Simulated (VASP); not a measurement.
**HoMoN2: single point with PBE**

Crystal: HoMoN2.

```
Ho Mo N
1.0
     3.23522    0.00000    0.00000
     0.00000    3.23522    0.00000
     0.00000    0.00000    4.58929
Ho Mo N
1 1 2
Direct
  0.50000 0.50000 0.50000
  0.00000 0.00000 0.00000
  0.00000 0.00000 0.50000
  0.50000 0.50000 0.00000
```

The cell was generated, and may not be a known phase.

```yaml
Program: VASP 6.6.1
Task: single point
Functional: PBE
Potentials_or_basis: VASP PAW PBE potentials, release 64 (Ho_3, Mo_sv, N), 4f in core
Cutoff: 600 eV
k_mesh: 4 × 4 × 3
Occupations: gaussian, width 0.15 eV
Spin: collinear spin
Starting_moments: "[0.0, 1.0, 0.0, 0.0] μB"
```

The pressure is 1.0 GPa and the net moment is -0.09 μB per cell. The site moments are Ho -0.00; Mo -0.06; N -0.00, -0.02 μB. The valence electrons inside the program's atomic spheres are Ho 9.45; Mo 12.13; N 3.72, 3.64.

Levels at points of the mesh, in eV from the Fermi level:
Spin up:
```csv
k point,band 13,band 14,band 15,band 16,band 17,band 18,band 19,band 20,band 21,band 22
"(0.00, 0.00, 0.00)",-2.80,-1.83,-1.39,-1.39,-1.07,-1.07,-0.32,0.37,0.84,3.11
"(0.50, 0.00, 0.00)",-4.14,-4.05,-4.02,-0.42,0.48,0.70,1.72,3.86,4.90,5.14
"(0.50, 0.50, 0.00)",-3.30,-2.73,-2.06,-1.71,-1.71,0.87,1.21,1.60,4.94,4.94
```
Spin down:
```
           k point  band 15  band 16  band 17  band 18  band 19  band 20
(0.00, 0.00, 0.00)    -1.40    -1.40    -1.10    -1.10    -0.34     0.34
(0.50, 0.00, 0.00)    -4.02    -0.46     0.40     0.67     1.69     3.85
(0.50, 0.50, 0.00)    -2.08    -1.72    -1.72     0.84     1.11     1.58
```

Run time: 26 s on 1 thread of Intel(R) Xeon(R) 6975P-C (Granite Rapids), on a shared host, peak memory 0.22 GiB.

Caveat: the k points lie up to 0.49 Å⁻¹ apart; the magnetic or orbital state may not be the lowest; spin-orbit coupling is left out, which moves the levels of the heavy elements; the 4f electrons are frozen in the core, so they carry no moment and show no levels. With open d or f shells a metallic result of PBE can be an artefact of self-interaction; +U or a hybrid may open a gap.
